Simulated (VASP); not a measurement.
# KCl (Fm-3m) in VASP: notebook

The runs below take KCl through single point, with PBE, PBEsol.

Program: VASP 6.6.1. These are calculated values, not measurements. Logs are shortened: lines on timing, memory, paths and dates and some standing lists are left out, and cuts for length are marked.

## 1. The cell of the first run

Symmetry: Fm-3m, No. 225, cubic system. The conventional cell has a = 6.290 Å, b = 6.290 Å, c = 6.290 Å, α = 90.00°, β = 90.00°, γ = 90.00°. Within 4.1 Å of K (site symmetry m-3m) lie 6 Cl at 3.14 Å. Within 4.1 Å of Cl (site symmetry m-3m) lie 6 K at 3.14 Å.

## 2. Single point, PBE

Contents of INCAR:

```
SYSTEM = KCl
PREC = Accurate ; ENCUT = 500
EDIFF = 1E-6 ; ISMEAR = 0
SIGMA = 0.01 ; LREAL = .False.
LASPH = .True. ; NELM = 120
ALGO = Normal ; ISIF = 2
LWAVE = .False. ; LCHARG = .False.
GGA = PE ; NBANDS = 15
GGA_COMPAT = .False.
```

Contents of KPOINTS:

```
regular mesh
0
Gamma
  2 2 2
  0 0 0
```

Contents of POSCAR:

```
KCl
1.0
    0.0000000000      3.1448483221      3.1448483221
    3.1448483221      0.0000000000      3.1448483221
    3.1448483221      3.1448483221      0.0000000000
K Cl
1 1
Direct
    0.0000000000      0.0000000000      0.0000000000
    0.5000000000      0.5000000000      0.5000000000
```

Potentials or basis: VASP PAW PBE potentials, release 64 (K_sv, Cl).

The run is started by

```console
$ cat potpaw_PBE.64/K_sv/POTCAR potpaw_PBE.64/Cl/POTCAR > POTCAR
$ mpirun -np 1 vasp_std > vasp.out
```

OUTCAR:

```text
SYSTEM = KCl
   PREC = Accurate
   ENCUT = 500
   EDIFF = 1E-6
   ISMEAR = 0
   LREAL = .False.
   LASPH = .True.
   NELM = 120
   ISIF = 2
   GGA = PE

 ion  position               nearest neighbor table
   1  0.000  0.000  0.000-   2 3.14   2 3.14   2 3.14   2 3.14   2 3.14   2 3.14
   2  0.500  0.500  0.500-   1 3.14   1 3.14   1 3.14   1 3.14   1 3.14   1 3.14

  LATTYP: Found a face centered cubic cell.
 ALAT       =     6.2896966442

  Lattice vectors:

 A1 = (   0.0000000000,   3.1448483221,   3.1448483221)
 A2 = (   3.1448483221,   0.0000000000,   3.1448483221)
 A3 = (   3.1448483221,   3.1448483221,   0.0000000000)

Analysis of symmetry for initial positions (statically):
=====================================================================
 Subroutine PRICEL returns:
 Original cell was already a primitive cell.

 Routine SETGRP: Setting up the symmetry group for a
 face centered cubic supercell.

 Subroutine GETGRP returns: Found 48 space group operations
 (whereof 48 operations were pure point group operations)
 out of a pool of 48 trial point group operations.

The static configuration has the point symmetry O_h .

Analysis of symmetry for dynamics (positions and initial velocities):
=====================================================================
 Subroutine PRICEL returns:
 Original cell was already a primitive cell.

 Routine SETGRP: Setting up the symmetry group for a
 face centered cubic supercell.

 Subroutine GETGRP returns: Found 48 space group operations
 (whereof 48 operations were pure point group operations)
 out of a pool of 48 trial point group operations.

The dynamic configuration has the point symmetry O_h .

 Subroutine INISYM returns: Found 48 space group operations
 (whereof 48 operations are pure point group operations),
 and found     1 'primitive' translations

----------------------------------------------------------------------------------------

                                     Primitive cell

  volume of cell :      62.2055

  direct lattice vectors                    reciprocal lattice vectors
     0.000000000  3.144848322  3.144848322    -0.158990180  0.158990180  0.158990180
     3.144848322  0.000000000  3.144848322     0.158990180 -0.158990180  0.158990180
     3.144848322  3.144848322  0.000000000     0.158990180  0.158990180 -0.158990180

  length of vectors
     4.447487149  4.447487149  4.447487149     0.275379069  0.275379069  0.275379069

  position of ions in fractional coordinates (direct lattice)
     0.000000000  0.000000000  0.000000000
     0.500000000  0.500000000  0.500000000

  ion indices of the primitive-cell ions
   primitive index   ion index
                 1           1
                 2           2

----------------------------------------------------------------------------------------

 KPOINTS: regular mesh

Automatic generation of k-mesh.
 Grid dimensions read from file:
 generate k-points for:    2    2    2

 Generating k-lattice:

  Cartesian coordinates                     Fractional coordinates (reciprocal lattice)
    -0.079495090  0.079495090  0.079495090     0.500000000  0.000000000  0.000000000
     0.079495090 -0.079495090  0.079495090     0.000000000  0.500000000  0.000000000
     0.079495090  0.079495090 -0.079495090     0.000000000  0.000000000  0.500000000

  Length of vectors
     0.137689535  0.137689535  0.137689535

  Shift w.r.t. Gamma in fractional coordinates (k-lattice)
     0.000000000  0.000000000  0.000000000

 Subroutine IBZKPT returns following result:
 ===========================================

 Found      3 irreducible k-points:

 Following reciprocal coordinates:
            Coordinates               Weight
  0.000000  0.000000  0.000000      1.000000
  0.500000  0.000000  0.000000      4.000000
  0.500000  0.500000  0.000000      3.000000
   k-points           NKPTS =      3   k-points in BZ     NKDIM =      3   number of bands    NBANDS=     15
   number of dos      NEDOS =    301   number of ions     NIONS =      2
   total plane-waves  NPLWV =  32768
   dimension x,y,z NGX =    32 NGY =   32 NGZ =   32
   dimension x,y,z NGXF=    64 NGYF=   64 NGZF=   64
   ions per type =               1   1
   NGX,Y,Z   is equivalent  to a cutoff of  11.96, 11.96, 11.96 a.u.
   NGXF,Y,Z  is equivalent  to a cutoff of  23.92, 23.92, 23.92 a.u.
 SYSTEM =  KCl
   PREC   = accura    normal or accurate (medium, high low for compatibility)
   ISTART =      0    job   : 0-new  1-cont  2-samecut
   ICHARG =      2    charge: 1-file 2-atom 10-const
   ISPIN  =      1    spin polarized calculation?
   LNONCOLLINEAR =      F non collinear calculations
   LSORBIT =      F    spin-orbit coupling
   LASPH  =      T    aspherical Exc in radial PAW
   ENCUT  =  500.0 eV  36.75 Ry    6.06 a.u.   8.11  8.11  8.11*2*pi/ulx,y,z
   NELM   =    120;   NELMIN=  2; NELMDL= -5     # of ELM steps
   EDIFF  = 0.1E-05   stopping-criterion for ELM
   LREAL  =      F    real-space projection
   EDIFFG = 0.1E-04   stopping-criterion for IOM
   NSW    =      0    number of steps for IOM
   IBRION =     -1    ionic relax: 0-MD 1-quasi-New 2-CG
   NFREE  =      0    steps in history (QN), initial steepest desc. (CG)
   ISIF   =      2    stress and relaxation
   ISYM   =      2    0-nonsym 1-usesym 2-fastsym
   POTIM  = 0.5000    time-step for ionic-motion
   TEBEG  =    0.0;   TEEND  =   0.0 temperature during run
   PSTRESS=    0.0 pullay stress
   NELECT =      16.0000    total number of electrons
   NUPDOWN=      -1.0000    fix difference up-down
   EMIN   =  10.00;   EMAX   =-10.00  energy-range for DOS
   EFERMI =   0.00;   METHOD = LEGACY
   ISMEAR =     0;   SIGMA  =   0.01  broadening in eV -4-tet -1-fermi 0-gaus
   EFERMI_NEDOS =   21; number of points for ismear=-14 and -15
   IALGO  =     38    algorithm
   IMIX   =      4    mixing-type and parameters
     AMIX     =   0.40;   BMIX     =  1.00
     AMIX_MAG =   1.60;   BMIX_MAG =  1.00
  volume/ion in A,a.u.               =      31.10       209.89
  Fermi-wavevector in a.u.,A,eV,Ry     =   1.041130  1.967451 14.748069  1.083952
  Thomas-Fermi vector in A             =   2.175737
   LORBIT       =      0    0 simple, 1 ext, 2 COOP (PROOUT), +10 PAW based schemes
   GGA     = PE    functional components
   LHFCALC =     F    Hartree Fock is set to
   AEXX    =    0.0000 exact exchange contribution
   IVDW    =     0    specifies the selected vdW correction
   LEPSILON=     F    determine dielectric tensor
   LRPA    =     F    only Hartree local field effects (RPA)
 non-spin polarized calculation
 Gauss-broadening in eV      SIGMA  =   0.01
  energy-cutoff  :      500.00
  volume of cell :       62.21
 maximum number of plane-waves:      1591
   NGX = 17   NGY = 17   NGZ = 17

 number of electron      16.0000001 magnetization

 Free energy of the ion-electron system (eV)
  ---------------------------------------------------
  ext. energy  EPLUGINS =         0.00000000
  ---------------------------------------------------
  free energy    TOTEN  =        -6.73148184 eV

  energy without entropy =       -6.73148184  energy(sigma->0) =       -6.73148184

 E-fermi :  -1.6560     XC(G=0):  -7.5223

 val. band max:       -1.7691998072   @ k =   0.0000   0.0000   0.0000
 cond. band min:       3.3883354028   @ k =   0.0000   0.0000   0.0000
 fundamental gap:      5.1575352100
 Fermi energy:        -1.6560362980

 k-point     1 :       0.0000    0.0000    0.0000
  band No.  band energies     occupation
      1     -29.0505      2.00000
      2     -13.8777      2.00000
      3     -12.5099      2.00000
      4     -12.5099      2.00000
      5     -12.5099      2.00000
      6      -1.7692      2.00000
      7      -1.7692      2.00000
      8      -1.7692      2.00000
      9       3.3883      0.00000
     10       6.5564      0.00000
     11       6.5564      0.00000
     12       6.5564      0.00000
     13       7.4283      0.00000
     14       7.4283      0.00000
     15      11.2010      0.00000

 k-point     2 :       0.5000    0.0000    0.0000
  band No.  band energies     occupation
      1     -29.0399      2.00000
      2     -14.0797      2.00000
      3     -12.5193      2.00000
      4     -12.5193      2.00000
      5     -12.2509      2.00000
      6      -2.8352      2.00000
      7      -2.0981      2.00000
      8      -2.0981      2.00000
      9       5.7950      0.00000
     10       6.8078      0.00000
     11       8.6988      0.00000
     12       8.6988      0.00000
     13       9.6067      0.00000
     14       9.6067      0.00000
     15      10.2065      0.00000

 k-point     3 :       0.5000    0.5000    0.0000
  band No.  band energies     occupation
      1     -29.0368      2.00000
      2     -13.7760      2.00000
      3     -12.6514      2.00000
      4     -12.5655      2.00000
      5     -12.5655      2.00000
      6      -2.4350      2.00000
      7      -1.9957      2.00000
      8      -1.9957      2.00000
      9       4.7188      0.00000
     10       6.5368      0.00000
     11       8.2966      0.00000
     12       8.4066      0.00000
     13       8.7991      0.00000
     14       9.8479      0.00000
     15       9.8479      0.00000

------------------------ aborting loop because EDIFF is reached ----------------------------------------

  FORCE on cell =-STRESS in cart. coord.  units (eV):
  Direction    XX          YY          ZZ          XY          YZ          ZX
  --------------------------------------------------------------------------------------
  -------------------------------------------------------------------------------------
  Total        0.4651270      0.4651270      0.4651270     -0.0000000      0.0000000     -0.0000000
  in kB       11.9798942     11.9798942     11.9798942     -0.0000000      0.0000000     -0.0000000
  external PRESSURE =      11.9798942 kB  Pullay stress =       0.0000000 kB

 VOLUME and BASIS-vectors are now :
 -----------------------------------------------------------------------------
  energy-cutoff  :      500.00
  volume of cell :       62.21
      direct lattice vectors                 reciprocal lattice vectors
     0.000000000  3.144848322  3.144848322    -0.158990180  0.158990180  0.158990180
     3.144848322  0.000000000  3.144848322     0.158990180 -0.158990180  0.158990180
     3.144848322  3.144848322  0.000000000     0.158990180  0.158990180 -0.158990180

 POSITION                                       TOTAL-FORCE (eV/Angst)
 -----------------------------------------------------------------------------------
      0.00000      0.00000      0.00000         0.000000     -0.000000      0.000000
      3.14485      3.14485      3.14485        -0.000000      0.000000     -0.000000
 -----------------------------------------------------------------------------------
    total drift:                                0.000000     -0.000000     -0.000000

  FREE ENERGIE OF THE ION-ELECTRON SYSTEM (eV)
  ---------------------------------------------------
  free  energy   TOTEN  =        -6.7314818378 eV

  energy  without entropy=       -6.7314818378  energy(sigma->0) =       -6.73148184
```

Wall time 4.2 s (1 thread of AMD EPYC 7R13 (Zen 3), shared host); peak memory 0.14 GiB.

Results:

* Free energy: -6.7315 eV
* Pressure: 1.2 GPa
* Band gap on the k mesh: 5.16 eV

Caveat: the k points lie up to 0.87 Å⁻¹ apart.

## 3. Single point, PBE

Contents of INCAR:

```
SYSTEM = KCl
PREC = Accurate
ENCUT = 500
EDIFF = 1E-6
ISMEAR = 0
SIGMA = 0.01
LREAL = .False.
LASPH = .True.
NELM = 120
ALGO = Normal
ISIF = 2
LWAVE = .False.
LCHARG = .False.
GGA = PE
NBANDS = 15
GGA_COMPAT = .False.
```

Contents of KPOINTS:

```
regular mesh
0
Gamma
  4 4 4
  0 0 0
```

POSCAR is that of step 2.

Potentials or basis: VASP PAW PBE potentials, release 64 (K_sv, Cl).

The run is started by

```console
$ cat potpaw_PBE.64/K_sv/POTCAR potpaw_PBE.64/Cl/POTCAR > POTCAR
$ mpirun -np 1 vasp_std > vasp.out
```

Run time: 6.5 s. Hardware: 1 thread of AMD EPYC 7R13 (Zen 3), shared host; peak memory 0.14 GiB.

The run converged. Its results:

```
Free energy            : -6.8030 eV
Pressure               : 0.8 GPa
Band gap on the k mesh : 5.19 eV
```

Levels at points of the mesh, in eV from the valence-band top:
| k point | band 6 | band 7 | band 8 | band 9 | band 10 | band 11 |
| --- | --- | --- | --- | --- | --- | --- |
| (0.00, 0.00, 0.00) | 0.00 | 0.00 | 0.00 | 5.19 | 8.38 | 8.38 |
| (0.50, 0.00, 0.00) | -1.06 | -0.33 | -0.33 | 7.60 | 8.61 | 10.53 |
| (0.50, 0.50, 0.00) | -0.66 | -0.22 | -0.22 | 6.53 | 8.36 | 10.08 |

Caveat: the k points lie up to 0.43 Å⁻¹ apart.

## 4. Single point, PBEsol

Contents of INCAR:

```
  PREC = Accurate
  ENCUT = 500
  EDIFF = 1E-6
  ISMEAR = 0
  SIGMA = 0.01
  LREAL = False
  LASPH = True
  NELM = 120
  ALGO = Normal
  ISIF = 2
  LWAVE = False
  LCHARG = False
  GGA = PS
  NBANDS = 15
  GGA_COMPAT = False
```

Contents of KPOINTS:

```
regular mesh
0
Gamma
  4 4 4
```

POSCAR is that of step 3.

Potentials or basis: VASP PAW PBE potentials, release 64 (K_sv, Cl).

The run is started by

```console
$ cat potpaw_PBE.64/K_sv/POTCAR potpaw_PBE.64/Cl/POTCAR > POTCAR
$ mpirun -np 1 vasp_std > vasp.out
```

OUTCAR:

```text
PREC = Accurate
   ENCUT = 500
   EDIFF = 1E-6
   ISMEAR = 0
   LREAL = False
   LASPH = True
   NELM = 120
   ISIF = 2
   GGA = PS

 ion  position               nearest neighbor table
   1  0.000  0.000  0.000-   2 3.14   2 3.14   2 3.14   2 3.14   2 3.14   2 3.14
   2  0.500  0.500  0.500-   1 3.14   1 3.14   1 3.14   1 3.14   1 3.14   1 3.14

  LATTYP: Found a face centered cubic cell.
 ALAT       =     6.2896966442

  Lattice vectors:

 A1 = (   0.0000000000,   3.1448483221,   3.1448483221)
[... 311 lines left out ...]
------------------------ aborting loop because EDIFF is reached ----------------------------------------

  FORCE on cell =-STRESS in cart. coord.  units (eV):
  Direction    XX          YY          ZZ          XY          YZ          ZX
  --------------------------------------------------------------------------------------
  -------------------------------------------------------------------------------------
  Total       -0.1368548     -0.1368548     -0.1368548     -0.0000000      0.0000000      0.0000000
  in kB       -3.5248583     -3.5248583     -3.5248583     -0.0000000      0.0000000      0.0000000
  external PRESSURE =      -3.5248583 kB  Pullay stress =       0.0000000 kB

 VOLUME and BASIS-vectors are now :
 -----------------------------------------------------------------------------
  energy-cutoff  :      500.00
  volume of cell :       62.21
      direct lattice vectors                 reciprocal lattice vectors
     0.000000000  3.144848322  3.144848322    -0.158990180  0.158990180  0.158990180
     3.144848322  0.000000000  3.144848322     0.158990180 -0.158990180  0.158990180
     3.144848322  3.144848322  0.000000000     0.158990180  0.158990180 -0.158990180

 POSITION                                       TOTAL-FORCE (eV/Angst)
 -----------------------------------------------------------------------------------
      0.00000      0.00000      0.00000        -0.000000      0.000000      0.000000
      3.14485      3.14485      3.14485         0.000000     -0.000000     -0.000000
 -----------------------------------------------------------------------------------
    total drift:                                0.000000     -0.000000     -0.000000

  FREE ENERGIE OF THE ION-ELECTRON SYSTEM (eV)
  ---------------------------------------------------
  free  energy   TOTEN  =        -7.0219866773 eV

  energy  without entropy=       -7.0219866773  energy(sigma->0) =       -7.02198668
```

OSZICAR:

```text
N       E                     dE             d eps       ncg     rms          rms(c)
DAV:   1     0.970993876105E+02    0.97099E+02   -0.71060E+03   240   0.937E+02
DAV:   2    -0.126151332665E+01   -0.98361E+02   -0.87100E+02   318   0.231E+02
DAV:   3    -0.706387546834E+01   -0.58024E+01   -0.57559E+01   338   0.487E+01
DAV:   4    -0.726956544382E+01   -0.20569E+00   -0.20567E+00   369   0.861E+00
DAV:   5    -0.727112153664E+01   -0.15561E-02   -0.15561E-02   331   0.856E-01    0.322E+00
DAV:   6    -0.702463273769E+01    0.24649E+00   -0.35370E-01   289   0.315E+00    0.264E+00
DAV:   7    -0.701090384930E+01    0.13729E-01   -0.79944E-02   310   0.168E+00    0.153E+00
DAV:   8    -0.702094545520E+01   -0.10042E-01   -0.15100E-02   322   0.897E-01    0.202E-01
DAV:   9    -0.702140144540E+01   -0.45599E-03   -0.67132E-04   296   0.161E-01    0.935E-02
DAV:  10    -0.702197581726E+01   -0.57437E-03   -0.56851E-04   261   0.146E-01    0.202E-02
DAV:  11    -0.702198419848E+01   -0.83812E-05   -0.20666E-05   317   0.284E-02    0.159E-02
DAV:  12    -0.702198671720E+01   -0.25187E-05   -0.68081E-06   261   0.138E-02    0.613E-03
DAV:  13    -0.702198667734E+01    0.39862E-07   -0.63450E-07   198   0.535E-03
   1 F= -.70219867E+01 E0= -.70219867E+01  d E =-.121802-102
```

It took 6.5 s on 1 thread of AMD EPYC 7R13 (Zen 3), shared host; peak memory 0.14 GiB.

Results:

```
Free energy            : -7.0220 eV
Pressure               : -0.4 GPa
Band gap on the k mesh : 5.03 eV
```

Caveat: the k points lie up to 0.43 Å⁻¹ apart; the PAW data sets were made with another functional, which shifts forces and pressure a little.

## 5. Overview

```csv
level,k mesh,gap on the mesh (eV),pressure (GPa)
PBE,2 × 2 × 2,5.16,1.2
PBE,4 × 4 × 4,5.19,0.8
PBEsol,4 × 4 × 4,5.03,-0.4
```

Alike in all rows: task single point; potentials or basis VASP PAW PBE potentials, release 64 (K_sv, Cl); no spin polarisation; cell as given; cutoff (eV) 500; smearing gaussian 0.01 eV.

Caveats: all runs use coarse meshes; the PAW data sets were made with another functional, which shifts forces and pressure a little (at least some runs).

Absolute energies hang on the potentials; compare differences alone.
